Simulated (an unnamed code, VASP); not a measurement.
# Two plane-wave programs on NaAu7

```
Na Au
1.0
     0.00000    4.16982    4.16982
     4.16982    0.00000    4.16982
     4.16982    4.16982    0.00000
Na Au
1 7
Direct
  0.00000 0.00000 0.00000
  0.50000 0.50000 0.50000
  0.00000 0.50000 0.00000
  0.50000 0.00000 0.00000
  0.00000 0.50000 0.50000
  0.50000 0.00000 0.50000
  0.00000 0.00000 0.50000
  0.50000 0.50000 0.00000
```

Alike in both runs: task single point; functional PBE; k mesh 4 × 4 × 4; occupations gaussian, width 0.2 eV; no spin polarisation.

|  | VASP | unnamed code |
| --- | --- | --- |
| version | VASP 6.6.1 | unnamed code |
| potentials or method | VASP PAW PBE potentials, release 64 (Na_pv, Au) | scalar-relativistic, plane waves, PAW |
| plane-wave cutoff (eV) | 520 | 420 |
| valence electrons in the cell | 84 | 142 |

The unnamed code gave:

| Item | Value |
| --- | --- |
| gap on the k mesh at the Fermi level (eV) | none |
| pressure (GPa) | 0.7 |

Question: Which values does VASP return?

Answer: gap on the k mesh at the Fermi level (eV): none; pressure (GPa): 0.5.

A gap of «none» marks a metal or a gap that the smearing closes. VASP's potentials hold 84 valence electrons a cell and the unnamed code's 142, so a difference there can come from the potentials and not from the codes.

Neither program's run includes spin-orbit coupling.

How long it took:

|  | VASP | unnamed code |
| --- | --- | --- |
| wall time | not given | 3.4 s |
| run on | 1 core | 1 thread |
| processor | AMD EPYC 9R45 (Zen 5) | Intel Xeon Platinum 8488C (Sapphire Rapids) |
| launch command | `mpirun -np 1 vasp_std > vasp.out` | `dft run input.yaml --threads 1 --pin off --max-ram 2048MiB --backend cpu --events-out ev --progress --plain --runs-dir out` |

Each time is that of a single run on a shared host, so it is rough. A run may also have computed things that aren't shown. The unnamed code was a development build. These times show the scale of the cost.
